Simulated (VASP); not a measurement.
# Ga (Cmce) in VASP: further runs, part 2 of 2

VASP 6.6.1.

## Step 5: Single point, PBEsol

This run uses another cell than the first one, of 19.59 Å³/atom.

Contents of INCAR:

```
ALGO = Fast ; EDIFF = 1E-6
ENCUT = 520 ; GGA = PS
ISIF = 2 ; ISMEAR = -1
LASPH = True ; LCHARG = False
LREAL = False ; LWAVE = False
NBANDS = 34 ; NELM = 60
PREC = Accurate ; SIGMA = 0.05
```

Contents of KPOINTS:

```
k-points
0
Gamma
  6 6 5
```

Contents of POSCAR:

```
Ga
1.0
    2.2615000000     -3.8305000000      0.0000000000
    2.2615000000      3.8305000000      0.0000000000
    0.0000000000      0.0000000000      4.5240000000
Ga
4
Direct
    0.3451000000      0.6549000000      0.4190000000
    0.1549000000      0.8451000000      0.9190000000
    0.6549000000      0.3451000000      0.5810000000
    0.8451000000      0.1549000000      0.0810000000
```

Potentials or basis: VASP PAW PBE potentials, release 64 (Ga_d).

Command:

```sh
cat potpaw_PBE.64/Ga_d/POTCAR > POTCAR
mpirun -np 1 vasp_std > vasp.out
```

OUTCAR:

```text
EDIFF = 1E-6
   ENCUT = 520
   GGA = PS
   ISIF = 2
   ISMEAR = -1
   LASPH = True
   LREAL = False
   NELM = 60
   PREC = Accurate

 ion  position               nearest neighbor table
   1  0.345  0.655  0.419-   3 2.48   2 2.69   2 2.69   4 2.73   4 2.73   3 2.79   3 2.79
   2  0.155  0.845  0.919-   4 2.48   1 2.69   1 2.69   3 2.73   3 2.73   4 2.79   4 2.79
   3  0.655  0.345  0.581-   1 2.48   4 2.69   4 2.69   2 2.73   2 2.73   1 2.79   1 2.79
   4  0.845  0.155  0.081-   2 2.48   3 2.69   3 2.69   1 2.73   1 2.73   2 2.79   2 2.79

  LATTYP: Found a base centered orthorhombic cell.
 ALAT       =     4.5230000000
 B/A-ratio  =     1.6937873093
 C/A-ratio  =     1.0002210922

  Lattice vectors:

 A1 = (   2.2615000000,  -3.8305000000,   0.0000000000)
 A2 = (   2.2615000000,   3.8305000000,   0.0000000000)
 A3 = (   0.0000000000,   0.0000000000,   4.5240000000)

Analysis of symmetry for initial positions (statically):
=====================================================================
 Subroutine PRICEL returns:
 Original cell was already a primitive cell.

 Routine SETGRP: Setting up the symmetry group for a
 base centered orthorhombic supercell.

 Subroutine GETGRP returns: Found  8 space group operations
 (whereof  4 operations were pure point group operations)
 out of a pool of  8 trial point group operations.

The static configuration has the point symmetry C_2h.
 The point group associated with its full space group is D_2h.

Analysis of symmetry for dynamics (positions and initial velocities):
=====================================================================
 Subroutine PRICEL returns:
 Original cell was already a primitive cell.

 Routine SETGRP: Setting up the symmetry group for a
 base centered orthorhombic supercell.

 Subroutine GETGRP returns: Found  8 space group operations
 (whereof  4 operations were pure point group operations)
 out of a pool of  8 trial point group operations.

The dynamic configuration has the point symmetry C_2h.
 The point group associated with its full space group is D_2h.

 Subroutine INISYM returns: Found  8 space group operations
 (whereof  4 operations are pure point group operations),
 and found     1 'primitive' translations

----------------------------------------------------------------------------------------

                                     Primitive cell

  volume of cell :      78.3799

  direct lattice vectors                    reciprocal lattice vectors
     2.261500000 -3.830500000  0.000000000     0.221092195 -0.130531262  0.000000000
     2.261500000  3.830500000  0.000000000     0.221092195  0.130531262  0.000000000
     0.000000000  0.000000000  4.524000000     0.000000000  0.000000000  0.221043324

  length of vectors
     4.448270731  4.448270731  4.524000000     0.256749234  0.256749234  0.221043324

  position of ions in fractional coordinates (direct lattice)
     0.345100000  0.654900000  0.419000000
     0.154900000  0.845100000  0.919000000
     0.654900000  0.345100000  0.581000000
     0.845100000  0.154900000  0.081000000

  ion indices of the primitive-cell ions
   primitive index   ion index
                 1           1
                 2           2
                 3           3
                 4           4

[... 25 lines left out ...]

 Following reciprocal coordinates:
            Coordinates               Weight
  0.000000  0.000000  0.000000      1.000000
  0.166667  0.000000  0.000000      4.000000
  0.333333 -0.000000  0.000000      4.000000
  0.500000 -0.000000  0.000000      2.000000
  0.166667  0.166667  0.000000      2.000000
  0.333333  0.166667  0.000000      4.000000
[... 16 lines left out ...]
  0.333333  0.333333  0.200000      4.000000
  0.500000  0.333333  0.200000      8.000000
 [... further k-points ...]
   k-points           NKPTS =     39   k-points in BZ     NKDIM =     39   number of bands    NBANDS=     34
   number of dos      NEDOS =    301   number of ions     NIONS =      4
   total plane-waves  NPLWV =  46656
   dimension x,y,z NGX =    36 NGY =   36 NGZ =   36
   dimension x,y,z NGXF=    72 NGYF=   72 NGZF=   72
   ions per type =               4
   NGX,Y,Z   is equivalent  to a cutoff of  13.45, 13.45, 13.23 a.u.
   NGXF,Y,Z  is equivalent  to a cutoff of  26.91, 26.91, 26.46 a.u.
 SYSTEM =  unknown system
   PREC   = accura    normal or accurate (medium, high low for compatibility)
   ISTART =      0    job   : 0-new  1-cont  2-samecut
   ICHARG =      2    charge: 1-file 2-atom 10-const
   ISPIN  =      1    spin polarized calculation?
   LNONCOLLINEAR =      F non collinear calculations
   LSORBIT =      F    spin-orbit coupling
   LASPH  =      T    aspherical Exc in radial PAW
   ENCUT  =  520.0 eV  38.22 Ry    6.18 a.u.   8.27  8.27  8.41*2*pi/ulx,y,z
   NELM   =     60;   NELMIN=  2; NELMDL= -5     # of ELM steps
   EDIFF  = 0.1E-05   stopping-criterion for ELM
   LREAL  =      F    real-space projection
   EDIFFG = 0.1E-04   stopping-criterion for IOM
   NSW    =      0    number of steps for IOM
   IBRION =     -1    ionic relax: 0-MD 1-quasi-New 2-CG
   NFREE  =      0    steps in history (QN), initial steepest desc. (CG)
   ISIF   =      2    stress and relaxation
   ISYM   =      2    0-nonsym 1-usesym 2-fastsym
   POTIM  = 0.5000    time-step for ionic-motion
   TEBEG  =    0.0;   TEEND  =   0.0 temperature during run
   PSTRESS=    0.0 pullay stress
   NELECT =      52.0000    total number of electrons
   NUPDOWN=      -1.0000    fix difference up-down
   EMIN   =  10.00;   EMAX   =-10.00  energy-range for DOS
   EFERMI =   0.00;   METHOD = LEGACY
   ISMEAR =    -1;   SIGMA  =   0.05  broadening in eV -4-tet -1-fermi 0-gaus
   EFERMI_NEDOS =   21; number of points for ismear=-14 and -15
   IALGO  =     68    algorithm
   IMIX   =      4    mixing-type and parameters
     AMIX     =   0.40;   BMIX     =  1.00
     AMIX_MAG =   1.60;   BMIX_MAG =  1.00
  volume/ion in A,a.u.               =      19.59       132.23
  Fermi-wavevector in a.u.,A,eV,Ry     =   1.427823  2.698194 27.737908  2.038679
  Thomas-Fermi vector in A             =   2.547951
   LORBIT       =      0    0 simple, 1 ext, 2 COOP (PROOUT), +10 PAW based schemes
   GGA     = PS    functional components
   LHFCALC =     F    Hartree Fock is set to
   AEXX    =    0.0000 exact exchange contribution
   IVDW    =     0    specifies the selected vdW correction
   LEPSILON=     F    determine dielectric tensor
   LRPA    =     F    only Hartree local field effects (RPA)
 non-spin polarized calculation
 RMM-DIIS sequential band-by-band and
  energy-cutoff  :      520.00
  volume of cell :       78.38
 maximum number of plane-waves:      2131
 NGX is ok and might be reduce to    36

 number of electron      52.0000010 magnetization

 Free energy of the ion-electron system (eV)
  ---------------------------------------------------
  ext. energy  EPLUGINS =         0.00000000
  ---------------------------------------------------
  free energy    TOTEN  =       -13.40214308 eV

  energy without entropy =      -13.39219518  energy(sigma->0) =      -13.39716913

 E-fermi :   4.8098     XC(G=0): -10.8023

 val. band max:        4.7945035445   @ k =  -0.3333   0.3333   0.4000
 cond. band min:       4.8282648509   @ k =   0.1667   0.0000   0.2000
 fundamental gap:      0.0337613064
 Fermi energy:         4.8098283468

 k-point     1 :       0.0000    0.0000    0.0000
  band No.  band energies     occupation
      1     -10.2146      2.00000
      2     -10.2123      2.00000
      3     -10.1860      2.00000
      4     -10.1648      2.00000
      5     -10.1367      2.00000
      6     -10.1127      2.00000
[... 877 lines left out ...]
     33      12.7172      0.00000
     34      13.5142      0.00000

 [... further k-points ...]

------------------------ aborting loop because EDIFF is reached ----------------------------------------

  FORCE on cell =-STRESS in cart. coord.  units (eV):
  Direction    XX          YY          ZZ          XY          YZ          ZX
  --------------------------------------------------------------------------------------
  -------------------------------------------------------------------------------------
  Total       -0.7607399     -0.6679003     -0.7327997      0.0000000      0.0000000      0.0000000
  in kB      -15.5504205    -13.6526684    -14.9792897      0.0000000      0.0000000      0.0000000
  external PRESSURE =     -14.7274595 kB  Pullay stress =       0.0000000 kB

 VOLUME and BASIS-vectors are now :
 -----------------------------------------------------------------------------
  energy-cutoff  :      520.00
  volume of cell :       78.38
      direct lattice vectors                 reciprocal lattice vectors
     2.261500000 -3.830500000  0.000000000     0.221092195 -0.130531262  0.000000000
     2.261500000  3.830500000  0.000000000     0.221092195  0.130531262  0.000000000
     0.000000000  0.000000000  4.524000000     0.000000000  0.000000000  0.221043324

 POSITION                                       TOTAL-FORCE (eV/Angst)
 -----------------------------------------------------------------------------------
      2.26150      1.18669      1.89556         0.000000      0.100098     -0.022790
      2.26150      2.64381      4.15756         0.000000     -0.100098     -0.022790
      2.26150     -1.18669      2.62844         0.000000     -0.100098      0.022790
      2.26150     -2.64381      0.36644         0.000000      0.100098      0.022790
 -----------------------------------------------------------------------------------
    total drift:                               -0.000000     -0.000000      0.000000

  FREE ENERGIE OF THE ION-ELECTRON SYSTEM (eV)
  ---------------------------------------------------
  free  energy   TOTEN  =       -13.4021430761 eV

  energy  without entropy=      -13.3921951759  energy(sigma->0) =      -13.39716913
```

stdout:

```text
POSCAR found type information on POSCAR Ga
 POSCAR found :  1 types and       4 ions
 scaLAPACK will be used
 -----------------------------------------------------------------------------
|                                                                             |
|                                                                             |
|     You enforced a specific xc type in the INCAR file but a different       |
|     I HOPE YOU KNOW WHAT YOU ARE DOING!                                     |
|                                                                             |
 -----------------------------------------------------------------------------

 LDA part: xc-table for (Slater+PW92), standard interpolation
 POSCAR, INCAR and KPOINTS ok, starting setup
 FFT: planning ... GRIDC
 FFT: planning ... GRID_SOFT
 FFT: planning ... GRID
 WAVECAR not read
 entering main loop
```

It took 70 s on 1 thread of Intel Xeon 6975P-C (Granite Rapids), shared host; peak memory 0.23 GiB.

Results:

- Free energy: -13.4021 eV
- Pressure: -1.5 GPa
- Largest force: 0.103 eV/Å
- Band gap on the k mesh: zero (bands 26 and 27 overlap by 0.59 eV)

Forces in eV/Å, atoms in the order of the input:
```
Ga   0.000  0.100 -0.023
Ga   0.000 -0.100 -0.023
Ga   0.000 -0.100  0.023
Ga   0.000  0.100  0.023
```

Caveat: the PAW data sets were made with another functional, which shifts forces and pressure a little.

## Step 6: Overview

```tsv
cell	gap on the mesh (eV)	pressure (GPa)	largest force (eV/Å)
a = 4.270, b = 4.270, c = 4.524 Å, angles 90.0, 90.0, 118.9°, 4 atoms	none	4.0	0.29
a = 4.359, b = 4.359, c = 4.524 Å, angles 90.0, 90.0, 118.9°, 4 atoms	none	0.9	0.19
a = 4.404, b = 4.404, c = 4.524 Å, angles 90.0, 90.0, 118.9°, 4 atoms	none	-0.4	0.14
a = 4.448, b = 4.448, c = 4.524 Å, angles 90.0, 90.0, 118.9°, 4 atoms	none	-1.5	0.10
```

Alike in all rows: task single point; level PBEsol; potentials or basis VASP PAW PBE potentials, release 64 (Ga_d); no spin polarisation; k mesh 6 × 6 × 5; cutoff (eV) 520; smearing fermi-dirac 0.05 eV.

Caveats: the PAW data sets were made with another functional, which shifts forces and pressure a little; the stress differs along the axes, from 1 to 7 GPa (at least some runs).

Total energies depend on the potentials used, so only differences within one code and one set of settings carry meaning.

The gap in the log of VASP goes by the Fermi energy; the results here count the filled bands.